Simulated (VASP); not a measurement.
Set up this calculation in VASP 6.6.1, as the native input.

- Task: relaxation of cell and atoms
- Functional: LDA
- Potentials or basis: VASP PAW LDA potentials, release 64 (Au, Li_sv)
- Cutoff: 750 eV
- k mesh: 5 × 5 × 5
- Occupations: fermi-dirac, width 0.05 eV
- Spin: no spin polarisation
- Target pressure: 20 GPa
- Dipole correction: no
- Further INCAR settings: ALGO = Normal; EDIFF = 1e-07; IBRION = 2; EDIFFG = -0.03; NSW = 60; ISIF = 3

The structure of Li3Au lies in POSCAR:

```
Li3Au
1.0
    3.9700000000      0.0000000000      0.0000000000
    0.0000000000      3.9700000000      0.0000000000
    0.0000000000      0.0000000000      3.9700000000
Au Li
1 3
Direct
    0.0000000000      0.0000000000      0.0000000000
    0.0000000000      0.5000000000      0.5000000000
    0.5000000000      0.0000000000      0.5000000000
    0.5000000000      0.5000000000      0.0000000000
```

The input as run:

INCAR

```
SYSTEM = Li3Au
ALGO = Normal
EDIFF = 1E-7
EDIFFG = -0.03
ENCUT = 750
GGA_COMPAT = .False.
IBRION = 2
ISIF = 3
ISMEAR = -1
LASPH = .True.
LCHARG = .False.
LREAL = .False.
LWAVE = .False.
NELM = 120
NELMIN = 4
NSW = 60
PREC = Accurate
PSTRESS = 200.0
SIGMA = 0.05
```

KPOINTS

```
k-points
0
Gamma
  5 5 5
  0 0 0
```

Potentials or basis: VASP PAW LDA potentials, release 64 (Au, Li_sv).

Launch:

```bash
$ cat potpaw_LDA.64/Au/POTCAR potpaw_LDA.64/Li_sv/POTCAR > POTCAR
$ mpirun -np 1 vasp_std > vasp.out
```

It gave:

The relaxed volume is 10.98 Å³/atom and the relaxed cell is a = 3.529 Å, b = 3.529 Å, c = 3.529 Å, α = 90.00°, β = 90.00°, γ = 90.00°. The space group after relaxing (to 0.1 Å) is Pm-3m (No. 221), the energy change on relaxing (the run minimises the enthalpy) is +159.8 meV/atom and the ionic steps are 3. The pressure after relaxing is 19.9 GPa and the band gap on the k mesh is zero (bands 10 and 11 overlap by 2.03 eV).

Caveat: the cell is relaxed towards a set pressure, so the run minimises the enthalpy, not the energy; the volume moved by over 15 % at a fixed basis, so the end points are rough; spin-orbit coupling is left out, which moves the levels of the heavy elements.

It took 25 s on 1 thread of Intel(R) Xeon(R) Processor (Emerald Rapids) (shared host), peak memory 0.18 GiB.
